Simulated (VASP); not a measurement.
# CoO (Fm-3m) in VASP: single point with PBE

Aim: the single point of CoO with PBE.

Program: VASP 6.6.1. These are calculated values, not measurements. Logs are shortened: lines on timing, memory, paths and dates and some standing lists are left out, and cuts for length are marked.

### 1 The cell of the first run

It takes space group Fm-3m (No. 225, cubic). Conventional cell: a = 4.260 Å, b = 4.260 Å, c = 4.260 Å, α = 90.00°, β = 90.00°, γ = 90.00°. Within 2.8 Å of Co (site symmetry m-3m) lie 6 O at 2.13 Å. Within 2.8 Å of O (site symmetry m-3m) lie 6 Co at 2.13 Å.

### 2 Single point, PBE, non-collinear spin, typed start

INCAR reads:

```
  PREC = Accurate
  ENCUT = 600
  EDIFF = 1E-6
  ISMEAR = 0
  SIGMA = 0.05
  LREAL = False
  LASPH = True
  NELM = 200
  ALGO = Normal
  ISIF = 2
  LWAVE = False
  LCHARG = False
  LNONCOLLINEAR = True
  MAGMOM = 0 0 2.35 0 0 2.35 0 0 0 0 0 0
  LORBIT = 11
  LMAXMIX = 4
  GGA = PE
  NBANDS = 44
  GGA_COMPAT = False
```

KPOINTS reads:

```
Automatic mesh
0
Gamma
  2 2 2
```

POSCAR reads:

```
CoO
1.0
    4.2600000000      2.1300000000      2.1300000000
    2.1300000000      4.2600000000      2.1300000000
    2.1300000000      2.1300000000      4.2600000000
Co O
2 2
Direct
    0.0000000000      0.0000000000      0.0000000000
    0.5000000000      0.5000000000      0.5000000000
    0.2500000000      0.2500000000      0.2500000000
    0.7500000000      0.7500000000      0.7500000000
```

Potentials or basis: VASP PAW PBE potentials, release 64 (Co, O).

Command:

```
$ cat potpaw_PBE.64/Co/POTCAR potpaw_PBE.64/O/POTCAR > POTCAR
$ mpirun -np 1 vasp_ncl > vasp.out
```

OUTCAR:

```text
PREC = Accurate
   ENCUT = 600
   EDIFF = 1E-6
   ISMEAR = 0
   LREAL = False
   LASPH = True
   NELM = 200
   ISIF = 2
   LNONCOLLINEAR = True
   LORBIT = 11
   GGA = PE

 ion  position               nearest neighbor table
   1  0.000  0.000  0.000-   4 2.13   4 2.13   4 2.13   3 2.13   3 2.13   3 2.13   2 3.01   2 3.01
                             2 3.01   2 3.01   2 3.01   2 3.01
   2  0.500  0.500  0.500-   3 2.13   3 2.13   3 2.13   4 2.13   4 2.13   4 2.13   1 3.01   1 3.01
                             1 3.01   1 3.01   1 3.01   1 3.01
   3  0.250  0.250  0.250-   1 2.13   1 2.13   1 2.13   2 2.13   2 2.13   2 2.13
   4  0.750  0.750  0.750-   2 2.13   2 2.13   2 2.13   1 2.13   1 2.13   1 2.13

  LATTYP: Found a trigonal (rhomboedric) cell.
 ALAT       =     5.2174131521
 COS(alpha) =     0.8333333333

  Lattice vectors:

 A1 = (   4.2600000000,   2.1300000000,   2.1300000000)
 A2 = (   2.1300000000,   4.2600000000,   2.1300000000)
 A3 = (   2.1300000000,   2.1300000000,   4.2600000000)

Analysis of symmetry for initial positions (statically):
=====================================================================
 Subroutine PRICEL returns following result:

  LATTYP: Found a face centered cubic cell.
 ALAT       =     4.2600000000

  Lattice vectors:

 A1 = (   0.0000000000,  -2.1300000000,   2.1300000000)
 A2 = (  -2.1300000000,   0.0000000000,   2.1300000000)
 A3 = (  -2.1300000000,  -2.1300000000,   0.0000000000)

   2 primitive cells build up your supercell.

 Routine SETGRP: Setting up the symmetry group for a
 trigonal (rhombohedral) supercell.

 Subroutine GETGRP returns: Found 12 space group operations
 (whereof 12 operations were pure point group operations)
 out of a pool of 12 trial point group operations.

The static configuration has the point symmetry D_3d.

Analysis of symmetry for dynamics (positions and initial velocities):
=====================================================================
 Subroutine PRICEL returns following result:

  LATTYP: Found a face centered cubic cell.
 ALAT       =     4.2600000000

  Lattice vectors:

 A1 = (   0.0000000000,  -2.1300000000,   2.1300000000)
 A2 = (  -2.1300000000,   0.0000000000,   2.1300000000)
 A3 = (  -2.1300000000,  -2.1300000000,   0.0000000000)

   2 primitive cells build up your supercell.

 Routine SETGRP: Setting up the symmetry group for a
 trigonal (rhombohedral) supercell.

 Subroutine GETGRP returns: Found 12 space group operations
 (whereof 12 operations were pure point group operations)
 out of a pool of 12 trial point group operations.

The dynamic configuration has the point symmetry D_3d.

Analysis of structural, dynamic, and magnetic symmetry:
=====================================================================
 Subroutine PRICEL returns following result:

  LATTYP: Found a face centered cubic cell.
 ALAT       =     4.2600000000

  Lattice vectors:

 A1 = (   0.0000000000,  -2.1300000000,   2.1300000000)
 A2 = (  -2.1300000000,   0.0000000000,   2.1300000000)
 A3 = (  -2.1300000000,  -2.1300000000,   0.0000000000)

   2 primitive cells build up your supercell.

 Routine SETGRP: Setting up the symmetry group for a
 trigonal (rhombohedral) supercell.

 Subroutine GETGRP returns: Found  2 space group operations
 (whereof  2 operations were pure point group operations)
 out of a pool of 12 trial point group operations.

The overall configuration has the point symmetry S_2 .

 Subroutine INISYM returns: Found  2 space group operations
 (whereof  2 operations are pure point group operations),
 and found     2 'primitive' translations

----------------------------------------------------------------------------------------

                                     Primitive cell

  volume of cell :      19.3272

  direct lattice vectors                    reciprocal lattice vectors
     0.000000000 -2.130000000  2.130000000     0.234741784 -0.234741784  0.234741784
    -2.130000000  0.000000000  2.130000000    -0.234741784  0.234741784  0.234741784
    -2.130000000 -2.130000000  0.000000000    -0.234741784 -0.234741784 -0.234741784

  length of vectors
     3.012274888  3.012274888  3.012274888     0.406584697  0.406584697  0.406584697

  position of ions in fractional coordinates (direct lattice)
     0.000000000  0.000000000  0.000000000
     0.500000000  0.500000000  0.500000000

  ion indices of the primitive-cell ions
   primitive index   ion index
                 1           1
                 2           3

----------------------------------------------------------------------------------------

 KPOINTS: Automatic mesh

Automatic generation of k-mesh.
 Grid dimensions read from file:
 generate k-points for:    2    2    2

 Generating k-lattice:

  Cartesian coordinates                     Fractional coordinates (reciprocal lattice)
     0.176056338 -0.058685446 -0.058685446     0.500000000 -0.000000000 -0.000000000
    -0.058685446  0.176056338 -0.058685446    -0.000000000  0.500000000 -0.000000000
    -0.058685446 -0.058685446  0.176056338     0.000000000  0.000000000  0.500000000

  Length of vectors
     0.194637605  0.194637605  0.194637605

  Shift w.r.t. Gamma in fractional coordinates (k-lattice)
     0.000000000  0.000000000  0.000000000

 Subroutine IBZKPT returns following result:
 ===========================================

 Found      8 irreducible k-points:

 Following reciprocal coordinates:
            Coordinates               Weight
  0.000000  0.000000  0.000000      1.000000
  0.500000  0.000000  0.000000      1.000000
  0.000000  0.500000  0.000000      1.000000
  0.000000  0.000000  0.500000      1.000000
  0.500000  0.500000  0.000000      1.000000
  0.500000  0.000000  0.500000      1.000000
  0.000000  0.500000  0.500000      1.000000
  0.500000  0.500000  0.500000      1.000000
   k-points           NKPTS =      8   k-points in BZ     NKDIM =      8   number of bands    NBANDS=     44
   number of dos      NEDOS =    301   number of ions     NIONS =      4
   total plane-waves  NPLWV =  74088
   dimension x,y,z NGX =    42 NGY =   42 NGZ =   42
   dimension x,y,z NGXF=    84 NGYF=   84 NGZF=   84
   ions per type =               2   2
   NGX,Y,Z   is equivalent  to a cutoff of  13.38, 13.38, 13.38 a.u.
   NGXF,Y,Z  is equivalent  to a cutoff of  26.77, 26.77, 26.77 a.u.
 SYSTEM =  unknown system
   PREC   = accura    normal or accurate (medium, high low for compatibility)
   ISTART =      0    job   : 0-new  1-cont  2-samecut
   ICHARG =      2    charge: 1-file 2-atom 10-const
   ISPIN  =      1    spin polarized calculation?
   LNONCOLLINEAR =      T non collinear calculations
   LSORBIT =      F    spin-orbit coupling
   LASPH  =      T    aspherical Exc in radial PAW
   ENCUT  =  600.0 eV  44.10 Ry    6.64 a.u.  10.42 10.42 10.42*2*pi/ulx,y,z
   NELM   =    200;   NELMIN=  2; NELMDL= -5     # of ELM steps
   EDIFF  = 0.1E-05   stopping-criterion for ELM
   LREAL  =      F    real-space projection
   EDIFFG = 0.1E-04   stopping-criterion for IOM
   NSW    =      0    number of steps for IOM
   IBRION =     -1    ionic relax: 0-MD 1-quasi-New 2-CG
   NFREE  =      0    steps in history (QN), initial steepest desc. (CG)
   ISIF   =      2    stress and relaxation
   ISYM   =      2    0-nonsym 1-usesym 2-fastsym
   POTIM  = 0.5000    time-step for ionic-motion
   TEBEG  =    0.0;   TEEND  =   0.0 temperature during run
   PSTRESS=    0.0 pullay stress
   NELECT =      30.0000    total number of electrons
   NUPDOWN=      -1.0000    fix difference up-down
   EMIN   =  10.00;   EMAX   =-10.00  energy-range for DOS
   EFERMI =   0.00;   METHOD = LEGACY
   ISMEAR =     0;   SIGMA  =   0.05  broadening in eV -4-tet -1-fermi 0-gaus
   EFERMI_NEDOS =   21; number of points for ismear=-14 and -15
   IALGO  =     38    algorithm
   IMIX   =      4    mixing-type and parameters
     AMIX     =   0.40;   BMIX     =  1.00
     AMIX_MAG =   1.60;   BMIX_MAG =  1.00
  volume/ion in A,a.u.               =       9.66        65.21
  Fermi-wavevector in a.u.,A,eV,Ry     =   1.504466  2.843028 30.795662  2.263417
  Thomas-Fermi vector in A             =   2.615442
   LORBIT       =     11    0 simple, 1 ext, 2 COOP (PROOUT), +10 PAW based schemes
   GGA     = PE    functional components
   LHFCALC =     F    Hartree Fock is set to
   AEXX    =    0.0000 exact exchange contribution
   IVDW    =     0    specifies the selected vdW correction
   LEPSILON=     F    determine dielectric tensor
   LRPA    =     F    only Hartree local field effects (RPA)
 Gauss-broadening in eV      SIGMA  =   0.05
  energy-cutoff  :      600.00
  volume of cell :       38.65
 maximum number of plane-waves:      2596
 NGX is ok and might be reduce to    42

 number of electron      29.9999999 magnetization       0.0003243      0.0024827      3.9995754

 number of electron      29.9999999 magnetization      -0.0000932      0.0022022      3.9996674

 Free energy of the ion-electron system (eV)
  ---------------------------------------------------
  ext. energy  EPLUGINS =         0.00000000
  ---------------------------------------------------
  free energy    TOTEN  =       -25.70126166 eV

  energy without entropy =      -25.69142606  energy(sigma->0) =      -25.69634386

 E-fermi :   8.1886     XC(G=0): -12.3839

 val. band max:        8.1636985855   @ k =   0.5000   0.0000   0.5000
 cond. band min:       8.2352089075   @ k =   0.5000   0.0000   0.0000
 fundamental gap:      0.0715103220
 Fermi energy:         8.1886054678

 k-point     1 :       0.0000    0.0000    0.0000
  band No.  band energies     occupation
      1     -12.3637      1.00000
      2     -12.1751      1.00000
      3     -11.1476      1.00000
      4     -10.9601      1.00000
      5      -0.2044      1.00000
      6       0.1311      1.00000
[... 34 lines left out ...]
     41      17.3147      0.00000
     42      17.7664      0.00000

 k-point     2 :       0.5000    0.0000    0.0000
  band No.  band energies     occupation
      1     -11.1448      1.00000
      2     -11.1448      1.00000
      3     -10.9398      1.00000
      4     -10.9398      1.00000
      5       0.8259      1.00000
      6       0.8259      1.00000
[... 259 lines left out ...]
     41      17.3187      0.00000
     42      17.7340      0.00000

 k-point     8 :       0.5000    0.5000    0.5000
  band No.  band energies     occupation
      1     -11.8035      1.00000
      2     -11.8035      1.00000
      3     -11.6150      1.00000
      4     -11.6150      1.00000
      5       1.6998      1.00000
      6       1.6998      1.00000
[... 34 lines left out ...]
     41      19.5672      0.00000
     42      19.5672      0.00000
 [bands above 42 left out]

------------------------ aborting loop because EDIFF is reached ----------------------------------------

  FORCE on cell =-STRESS in cart. coord.  units (eV):
  Direction    XX          YY          ZZ          XY          YZ          ZX
  --------------------------------------------------------------------------------------
  -------------------------------------------------------------------------------------
  Total       -2.5775306     -2.5980534     -2.5781097     -0.5780425     -0.5779492     -0.5826704
  in kB     -106.8355063   -107.6861510   -106.8595099    -23.9591578    -23.9552919    -24.1509770
  external PRESSURE =    -107.1270557 kB  Pullay stress =       0.0000000 kB

 VOLUME and BASIS-vectors are now :
 -----------------------------------------------------------------------------
  energy-cutoff  :      600.00
  volume of cell :       38.65
      direct lattice vectors                 reciprocal lattice vectors
     4.260000000  2.130000000  2.130000000     0.352112676 -0.117370892 -0.117370892
     2.130000000  4.260000000  2.130000000    -0.117370892  0.352112676 -0.117370892
     2.130000000  2.130000000  4.260000000    -0.117370892 -0.117370892  0.352112676

 POSITION                                       TOTAL-FORCE (eV/Angst)
 -----------------------------------------------------------------------------------
      0.00000      0.00000      0.00000         0.000000      0.000000     -0.000000
      4.26000      4.26000      4.26000         0.000000     -0.000000      0.000000
      2.13000      2.13000      2.13000        -0.000000     -0.000000      0.000000
      6.39000      6.39000      6.39000        -0.000000      0.000000     -0.000000
 -----------------------------------------------------------------------------------
    total drift:                                0.000000      0.000000      0.000000

  FREE ENERGIE OF THE ION-ELECTRON SYSTEM (eV)
  ---------------------------------------------------
  free  energy   TOTEN  =       -25.7012616562 eV

  energy  without entropy=      -25.6914260616  energy(sigma->0) =      -25.69634386

 total charge

# of ion       s       p       d       tot
------------------------------------------
    1        0.259   0.340   7.260   7.860
    2        0.259   0.340   7.260   7.860
    3        1.546   3.407   0.000   4.952
    4        1.546   3.407   0.000   4.952
--------------------------------------------------
tot          3.609   7.494  14.520  25.623

 magnetization (x)

# of ion       s       p       d       tot
------------------------------------------
    1        0.000   0.000   0.000   0.000
    2        0.000   0.000   0.000   0.000
    3       -0.000  -0.000   0.000  -0.000
    4       -0.000  -0.000   0.000  -0.000
--------------------------------------------------
tot          0.000  -0.000   0.000  -0.000

 magnetization (y)

# of ion       s       p       d       tot
------------------------------------------
    1        0.000   0.000   0.001   0.001
    2        0.000   0.000   0.001   0.001
    3       -0.000  -0.000   0.000  -0.000
    4       -0.000  -0.000   0.000  -0.000
--------------------------------------------------
tot          0.000  -0.000   0.002   0.002

 magnetization (z)

# of ion       s       p       d       tot
------------------------------------------
    1        0.007   0.017   1.855   1.880
    2        0.007   0.017   1.855   1.880
    3        0.019   0.080   0.000   0.100
    4        0.019   0.080   0.000   0.100
--------------------------------------------------
tot          0.054   0.195   3.710   3.959
```

Run time: 5.5 min. Hardware: 1 thread of Intel Xeon 8481C, shared host; peak memory 0.54 GiB.

Results:

```
Free energy                                           : -25.7013 eV
Pressure                                              : -10.7 GPa
Band gap on the k mesh                                : zero (bands 30 and 31 overlap by 0.64 eV)
Net moment                                            : 4.00 μB per cell
Valence electrons inside the program's atomic spheres : Co 7.86; O 4.95
```

Moments on the atoms (μB; x, y, z):
```
Co  0.00 0.00 1.88
Co  0.00 0.00 1.88
O   0.00 0.00 0.10
O   0.00 0.00 0.10
```

Caveat: the k points lie up to 1.22 Å⁻¹ apart, too coarse for converged energies and pressures of a metal; semilocal functionals often make such compounds metallic where correlation or magnetic order opens a gap, which also shifts bond lengths. With open d or f shells a metallic result of PBE can be an artefact of self-interaction; +U or a hybrid may open a gap.

The gap in the log of VASP goes by the Fermi energy; the results here count the filled bands.